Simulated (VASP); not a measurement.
# Si5GeC6 (P3m1) in VASP: single point with PBE

Aim: the single point of Si5GeC6 with PBE.

Program: VASP 6.6.1. These are calculated values, not measurements. Logs are shortened: lines on timing, memory, paths and dates and some standing lists are left out, and cuts for length are marked.

### Step 1. The cell of the first run

Symmetry: P3m1, No. 156, trigonal system. The conventional cell has a = 3.118 Å, b = 3.118 Å, c = 15.365 Å, α = 90.00°, β = 90.00°, γ = 120.00°. Si (site symmetry 3m) has 4 C at 1.90 to 1.91 Å within 2.5 Å. Si (site symmetry 3m) has 4 C at 1.91 Å within 2.5 Å. Within 2.5 Å of Si (site symmetry 3m) lie 4 C at 1.89 to 1.90 Å. Within 2.5 Å of Si (site symmetry 3m) lie 4 C at 1.91 Å. Si (site symmetry 3m) has 4 C at 1.91 Å within 2.5 Å. Ge (site symmetry 3m) has 4 C at 1.94 to 2.01 Å within 2.6 Å. C (site symmetry 3m) has 4 Si at 1.91 Å within 2.5 Å. Within 2.5 Å of C (site symmetry 3m) lie 4 Si at 1.91 Å.

### Step 2. Single point, PBE

Input file INCAR:

```
PREC = Accurate
ENCUT = 520
EDIFF = 1E-6
ISMEAR = 0
SIGMA = 0.02
LREAL = F
LASPH = T
NELM = 80
ALGO = Normal
ISIF = 2
LWAVE = F
LCHARG = F
GGA = PE
NBANDS = 41
```

Input file KPOINTS:

```
regular mesh
0
Gamma
  12 12 2
```

Input file POSCAR:

```
Si5GeC6
1.0
    3.1178012443      0.0000000000      0.0000000000
   -1.5589006221      2.7000950815      0.0000000000
    0.0000000000      0.0000000000     15.3652332417
Si Ge C
5 1 6
Direct
    0.3333333333      0.6666666667      0.0052853085
    0.3333333333      0.6666666667      0.3350766758
    0.3333333333      0.6666666667      0.6645857756
    0.6666666667      0.3333333333      0.1702109004
    0.6666666667      0.3333333333      0.4999546367
    0.6666666667      0.3333333333      0.8344942657
    0.3333333333      0.6666666667      0.1295179816
    0.3333333333      0.6666666667      0.4592352471
    0.3333333333      0.6666666667      0.7878941053
    0.6666666667      0.3333333333      0.2943730261
    0.6666666667      0.3333333333      0.6240916802
    0.6666666667      0.3333333333      0.9652803768
```

Potentials or basis: VASP PAW PBE potentials, release 64 (Si, Ge_d, C).

Run with:

```
$ cat potpaw_PBE.64/Si/POTCAR potpaw_PBE.64/Ge_d/POTCAR potpaw_PBE.64/C/POTCAR > POTCAR
$ mpirun -np 1 vasp_std > vasp.out
```

OUTCAR:

```text
PREC = Accurate
   ENCUT = 520
   EDIFF = 1E-6
   ISMEAR = 0
   LREAL = F
   LASPH = T
   NELM = 80
   ISIF = 2
   GGA = PE

 ion  position               nearest neighbor table
   1  0.333  0.667  0.005-  12 1.90  12 1.90  12 1.90   7 1.91   4 3.11   4 3.11   4 3.11
   2  0.333  0.667  0.335-  10 1.91  10 1.91  10 1.91   8 1.91   4 3.11   4 3.11   4 3.11   5 3.11
                             5 3.11   5 3.11
   3  0.333  0.667  0.665-   9 1.89  11 1.90  11 1.90  11 1.90   5 3.10   5 3.10   5 3.10
   4  0.667  0.333  0.170-   7 1.91   7 1.91   7 1.91  10 1.91   2 3.11   2 3.11   2 3.11   1 3.11
                             1 3.11   1 3.11
   5  0.667  0.333  0.500-   8 1.91   8 1.91   8 1.91  11 1.91   3 3.10   3 3.10   3 3.10   2 3.11
                             2 3.11   2 3.11
   6  0.667  0.333  0.834-   9 1.94   9 1.94   9 1.94  12 2.01
   7  0.333  0.667  0.130-   4 1.91   4 1.91   4 1.91   1 1.91
   8  0.333  0.667  0.459-   5 1.91   5 1.91   5 1.91   2 1.91
   9  0.333  0.667  0.788-   3 1.89   6 1.94   6 1.94   6 1.94
  10  0.667  0.333  0.294-   2 1.91   2 1.91   2 1.91   4 1.91
  11  0.667  0.333  0.624-   3 1.90   3 1.90   3 1.90   5 1.91
  12  0.667  0.333  0.965-   1 1.90   1 1.90   1 1.90   6 2.01

  LATTYP: Found a hexagonal cell.
 ALAT       =     3.1178012443
 C/A-ratio  =     4.9282273108

  Lattice vectors:

 A1 = (   3.1178012443,   0.0000000000,   0.0000000000)
 A2 = (  -1.5589006221,   2.7000950815,   0.0000000000)
 A3 = (   0.0000000000,   0.0000000000,  15.3652332417)

Analysis of symmetry for initial positions (statically):
=====================================================================
 Subroutine PRICEL returns:
 Original cell was already a primitive cell.

 Routine SETGRP: Setting up the symmetry group for a
 hexagonal supercell.

 Subroutine GETGRP returns: Found  6 space group operations
 (whereof  6 operations were pure point group operations)
 out of a pool of 24 trial point group operations.

The static configuration has the point symmetry C_3v.

Analysis of symmetry for dynamics (positions and initial velocities):
=====================================================================
 Subroutine PRICEL returns:
 Original cell was already a primitive cell.

 Routine SETGRP: Setting up the symmetry group for a
 hexagonal supercell.

 Subroutine GETGRP returns: Found  6 space group operations
 (whereof  6 operations were pure point group operations)
 out of a pool of 24 trial point group operations.

The dynamic configuration has the point symmetry C_3v.

 Subroutine INISYM returns: Found  6 space group operations
 (whereof  6 operations are pure point group operations),
 and found     1 'primitive' translations

----------------------------------------------------------------------------------------

                                     Primitive cell

  volume of cell :     129.3501

  direct lattice vectors                    reciprocal lattice vectors
     3.117801244  0.000000000  0.000000000     0.320738855  0.185178664  0.000000000
    -1.558900622  2.700095082  0.000000000     0.000000000  0.370357328  0.000000000
     0.000000000  0.000000000 15.365233242     0.000000000  0.000000000  0.065081993

  length of vectors
     3.117801244  3.117801244 15.365233242     0.370357328  0.370357328  0.065081993

  position of ions in fractional coordinates (direct lattice)
     0.333333333  0.666666667  0.005285308
     0.333333333  0.666666667  0.335076676
     0.333333333  0.666666667  0.664585776
     0.666666667  0.333333333  0.170210900
     0.666666667  0.333333333  0.499954637
     0.666666667  0.333333333  0.834494266
     0.333333333  0.666666667  0.129517982
     0.333333333  0.666666667  0.459235247
     0.333333333  0.666666667  0.787894105
     0.666666667  0.333333333  0.294373026
     0.666666667  0.333333333  0.624091680
     0.666666667  0.333333333  0.965280377

  ion indices of the primitive-cell ions
   primitive index   ion index
                 1           1
                 2           2
                 3           3
                 4           4
                 5           5
                 6           6
                 7           7
                 8           8
                 9           9
                10          10
                11          11
                12          12

----------------------------------------------------------------------------------------

 KPOINTS: regular mesh

Automatic generation of k-mesh.
 Grid dimensions read from file:
 generate k-points for:   12   12    2

 Generating k-lattice:

  Cartesian coordinates                     Fractional coordinates (reciprocal lattice)
     0.026728238  0.015431555  0.000000000     0.083333333  0.000000000  0.000000000
     0.000000000  0.030863111  0.000000000     0.000000000  0.083333333  0.000000000
     0.000000000  0.000000000  0.032540996     0.000000000  0.000000000  0.500000000

  Length of vectors
     0.030863111  0.030863111  0.032540996

  Shift w.r.t. Gamma in fractional coordinates (k-lattice)
     0.000000000  0.000000000  0.000000000

 Subroutine IBZKPT returns following result:
 ===========================================

 Found     38 irreducible k-points:

 Following reciprocal coordinates:
            Coordinates               Weight
  0.000000  0.000000  0.000000      1.000000
  0.083333  0.000000  0.000000      6.000000
  0.166667  0.000000  0.000000      6.000000
  0.250000  0.000000  0.000000      6.000000
  0.333333  0.000000  0.000000      6.000000
  0.416667  0.000000  0.000000      6.000000
[... 16 lines left out ...]
  0.250000  0.000000  0.500000      6.000000
  0.333333  0.000000  0.500000      6.000000
 [... further k-points ...]
   k-points           NKPTS =     38   k-points in BZ     NKDIM =     38   number of bands    NBANDS=     41
   number of dos      NEDOS =    301   number of ions     NIONS =     12
   total plane-waves  NPLWV =  69120
   dimension x,y,z NGX =    24 NGY =   24 NGZ =  120
   dimension x,y,z NGXF=    48 NGYF=   48 NGZF=  240
   ions per type =               5   1   6
   NGX,Y,Z   is equivalent  to a cutoff of  12.80, 12.80, 12.98 a.u.
   NGXF,Y,Z  is equivalent  to a cutoff of  25.59, 25.59, 25.97 a.u.
 SYSTEM =  unknown system
   PREC   = accura    normal or accurate (medium, high low for compatibility)
   ISTART =      0    job   : 0-new  1-cont  2-samecut
   ICHARG =      2    charge: 1-file 2-atom 10-const
   ISPIN  =      1    spin polarized calculation?
   LNONCOLLINEAR =      F non collinear calculations
   LSORBIT =      F    spin-orbit coupling
   LASPH  =      T    aspherical Exc in radial PAW
   ENCUT  =  520.0 eV  38.22 Ry    6.18 a.u.   5.80  5.80 28.57*2*pi/ulx,y,z
   NELM   =     80;   NELMIN=  2; NELMDL= -5     # of ELM steps
   EDIFF  = 0.1E-05   stopping-criterion for ELM
   LREAL  =      F    real-space projection
   EDIFFG = 0.1E-04   stopping-criterion for IOM
   NSW    =      0    number of steps for IOM
   IBRION =     -1    ionic relax: 0-MD 1-quasi-New 2-CG
   NFREE  =      0    steps in history (QN), initial steepest desc. (CG)
   ISIF   =      2    stress and relaxation
   ISYM   =      2    0-nonsym 1-usesym 2-fastsym
   POTIM  = 0.5000    time-step for ionic-motion
   TEBEG  =    0.0;   TEEND  =   0.0 temperature during run
   PSTRESS=    0.0 pullay stress
   NELECT =      58.0000    total number of electrons
   NUPDOWN=      -1.0000    fix difference up-down
   EMIN   =  10.00;   EMAX   =-10.00  energy-range for DOS
   EFERMI =   0.00;   METHOD = LEGACY
   ISMEAR =     0;   SIGMA  =   0.02  broadening in eV -4-tet -1-fermi 0-gaus
   EFERMI_NEDOS =   21; number of points for ismear=-14 and -15
   IALGO  =     38    algorithm
   IMIX   =      4    mixing-type and parameters
     AMIX     =   0.40;   BMIX     =  1.00
     AMIX_MAG =   1.60;   BMIX_MAG =  1.00
  volume/ion in A,a.u.               =      10.78        72.74
  Fermi-wavevector in a.u.,A,eV,Ry     =   1.253031  2.367886 21.362339  1.570088
  Thomas-Fermi vector in A             =   2.386904
   LORBIT       =      0    0 simple, 1 ext, 2 COOP (PROOUT), +10 PAW based schemes
   GGA     = PE    functional components
   LHFCALC =     F    Hartree Fock is set to
   AEXX    =    0.0000 exact exchange contribution
   IVDW    =     0    specifies the selected vdW correction
   LEPSILON=     F    determine dielectric tensor
   LRPA    =     F    only Hartree local field effects (RPA)
 non-spin polarized calculation
 Gauss-broadening in eV      SIGMA  =   0.02
  energy-cutoff  :      520.00
  volume of cell :      129.35
 maximum number of plane-waves:      3516
 NGX is ok and might be reduce to    24
   NGX = 11   NGY = 11   NGZ = 57

 number of electron      57.9999995 magnetization

 Free energy of the ion-electron system (eV)
  ---------------------------------------------------
  ext. energy  EPLUGINS =         0.00000000
  ---------------------------------------------------
  free energy    TOTEN  =       -88.00320905 eV

  energy without entropy =      -88.00320905  energy(sigma->0) =      -88.00320905

 E-fermi :   8.1924     XC(G=0): -11.3426

 val. band max:        8.0574769995   @ k =   0.0000   0.0000   0.0000
 cond. band min:      10.2157293082   @ k =   0.3333   0.3333   0.0000
 fundamental gap:      2.1582523087
 Fermi energy:         8.1924399756

 k-point     1 :       0.0000    0.0000    0.0000
  band No.  band energies     occupation
      1     -15.9654      2.00000
      2     -15.9459      2.00000
      3     -15.9459      2.00000
      4     -15.8564      2.00000
      5     -15.8564      2.00000
      6      -7.6216      2.00000
[... 33 lines left out ...]
     40      14.6629      0.00000
     41      14.7165      0.00000

 k-point     2 :       0.0833    0.0000    0.0000
  band No.  band energies     occupation
      1     -15.9646      2.00000
      2     -15.9452      2.00000
      3     -15.9413      2.00000
      4     -15.8589      2.00000
      5     -15.8562      2.00000
      6      -7.5027      2.00000
[... 33 lines left out ...]
     40      14.7585      0.00000
     41      15.1018      0.00000

 k-point     3 :       0.1667    0.0000    0.0000
  band No.  band energies     occupation
      1     -15.9676      2.00000
      2     -15.9380      2.00000
      3     -15.9292      2.00000
      4     -15.8655      2.00000
      5     -15.8549      2.00000
      6      -7.1488      2.00000
[... 33 lines left out ...]
     40      15.0137      0.00000
     41      15.4320      0.00000

 k-point     4 :       0.2500    0.0000    0.0000
  band No.  band energies     occupation
      1     -15.9765      2.00000
      2     -15.9251      2.00000
      3     -15.9152      2.00000
      4     -15.8732      2.00000
      5     -15.8505      2.00000
      6      -6.5709      2.00000
[... 825 lines left out ...]
     40      15.0989      0.00000
     41      15.2052      0.00000

 k-point    23 :       0.2500    0.0000    0.5000
  band No.  band energies     occupation
      1     -15.9765      2.00000
      2     -15.9251      2.00000
      3     -15.9152      2.00000
      4     -15.8732      2.00000
      5     -15.8505      2.00000
      6      -6.4801      2.00000
[... 33 lines left out ...]
     40      15.4957      0.00000
     41      15.8258      0.00000

 k-point    24 :       0.3333    0.0000    0.5000
  band No.  band energies     occupation
      1     -15.9865      2.00000
      2     -15.9146      2.00000
      3     -15.9053      2.00000
      4     -15.8776      2.00000
      5     -15.8419      2.00000
      6      -5.6998      2.00000
[... 33 lines left out ...]
     40      15.4415      0.00000
     41      15.6780      0.00000

 [... further k-points ...]

------------------------ aborting loop because EDIFF is reached ----------------------------------------

  FORCE on cell =-STRESS in cart. coord.  units (eV):
  Direction    XX          YY          ZZ          XY          YZ          ZX
  --------------------------------------------------------------------------------------
  -------------------------------------------------------------------------------------
  Total       -0.0811298     -0.0811298     -0.0334570     -0.0000000      0.0000000      0.0000000
  in kB       -1.0049041     -1.0049041     -0.4144101     -0.0000000      0.0000000      0.0000000
  external PRESSURE =      -0.8080727 kB  Pullay stress =       0.0000000 kB

 VOLUME and BASIS-vectors are now :
 -----------------------------------------------------------------------------
  energy-cutoff  :      520.00
  volume of cell :      129.35
      direct lattice vectors                 reciprocal lattice vectors
     3.117801244  0.000000000  0.000000000     0.320738855  0.185178664  0.000000000
    -1.558900622  2.700095082  0.000000000     0.000000000  0.370357328  0.000000000
     0.000000000  0.000000000 15.365233242     0.000000000  0.000000000  0.065081993

 POSITION                                       TOTAL-FORCE (eV/Angst)
 -----------------------------------------------------------------------------------
     -0.00000      1.80006      0.08121        -0.000000      0.000000      0.002061
     -0.00000      1.80006      5.14853        -0.000000     -0.000000      0.002547
     -0.00000      1.80006     10.21152         0.000000     -0.000000      0.004018
      1.55890      0.90003      2.61533        -0.000000      0.000000      0.001827
      1.55890      0.90003      7.68192        -0.000000      0.000000      0.002242
      1.55890      0.90003     12.82220        -0.000000      0.000000     -0.019472
     -0.00000      1.80006      1.99007         0.000000      0.000000     -0.002797
     -0.00000      1.80006      7.05626        -0.000000     -0.000000     -0.002378
     -0.00000      1.80006     12.10618        -0.000000      0.000000      0.023344
      1.55890      0.90003      4.52311         0.000000     -0.000000     -0.002321
      1.55890      0.90003      9.58931         0.000000      0.000000     -0.002692
      1.55890      0.90003     14.83176        -0.000000      0.000000     -0.006381
 -----------------------------------------------------------------------------------
    total drift:                               -0.000000      0.000000     -0.001361

  FREE ENERGIE OF THE ION-ELECTRON SYSTEM (eV)
  ---------------------------------------------------
  free  energy   TOTEN  =       -88.0032090542 eV

  energy  without entropy=      -88.0032090542  energy(sigma->0) =      -88.00320905
```

Run time: 7.4 min. Hardware: 1 thread of AMD EPYC 7R13, shared host; peak memory 0.31 GiB.

Results:

```
Free energy            : -88.0032 eV
Pressure               : -0.1 GPa
Largest force          : 0.023 eV/Å
Band gap on the k mesh : 2.16 eV (least direct gap 3.80 eV)
```

Forces on the atoms (eV/Å):
```
Si   0.000  0.000  0.002
Si   0.000  0.000  0.003
Si   0.000  0.000  0.004
Si   0.000  0.000  0.002
Si   0.000  0.000  0.002
Ge   0.000  0.000 -0.019
C    0.000  0.000 -0.003
C    0.000  0.000 -0.002
C    0.000  0.000  0.023
C    0.000  0.000 -0.002
C    0.000  0.000 -0.003
C    0.000  0.000 -0.006
```
